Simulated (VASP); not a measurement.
Write the native input for VASP 6.6.1 that does the following.

```yaml
Task: single point
Functional: PBE
Potentials_or_basis: VASP PAW PBE potentials, release 64 (Ac, Si)
Cutoff: 500 eV
k_mesh: 8 × 8 × 8
Occupations: gaussian, width 0.05 eV
Spin: no spin polarisation
Dipole_correction: no
Further_INCAR_settings: ALGO = Normal; EDIFF = 1e-06; NBANDS = 23
```

The structure of AcSi lies in POSCAR:

```
AcSi
1.0
    2.4292929805     -6.0748184826      0.0000000000
    2.4292929805      6.0748184826      0.0000000000
    0.0000000000      0.0000000000      4.2415697399
Ac Si
2 2
Direct
    0.8623074389      0.1376925611      0.2500000000
    0.1376925611      0.8623074389      0.7500000000
    0.5640542809      0.4359457191      0.2500000000
    0.4359457191      0.5640542809      0.7500000000
```

The input as run:

INCAR

```
SYSTEM = AcSi
  ALGO = Normal
  EDIFF = 1E-6
  ENCUT = 500
  GGA = PE
  GGA_COMPAT = .False.
  ISIF = 2
  ISMEAR = 0
  LASPH = .True.
  LCHARG = .True.
  LELF = .True.
  LMAXMIX = 6
  LREAL = .False.
  LVHAR = .True.
  LWAVE = .False.
  NBANDS = 23
  NELM = 200
  PREC = Accurate
  SIGMA = 0.05
```

KPOINTS

```
k-points
0
Gamma
  8 8 8
  0 0 0
```

Potentials or basis: VASP PAW PBE potentials, release 64 (Ac, Si).

The run is started by

```console
$ cat potpaw_PBE.64/Ac/POTCAR potpaw_PBE.64/Si/POTCAR > POTCAR
$ mpirun -np 1 vasp_std > vasp.out
```

It gave:

The pressure is -4.3 GPa and the largest force is 0.006 eV/Å. The band gap on the k mesh is zero (bands 15 and 16 overlap by 1.09 eV).

Caveat: the cell stands under tension; spin-orbit coupling is left out, which moves the levels of the heavy elements.

Wall time 9.9 min on 1 thread of AMD EPYC 7R13, with other jobs on the host, peak memory 0.46 GiB.
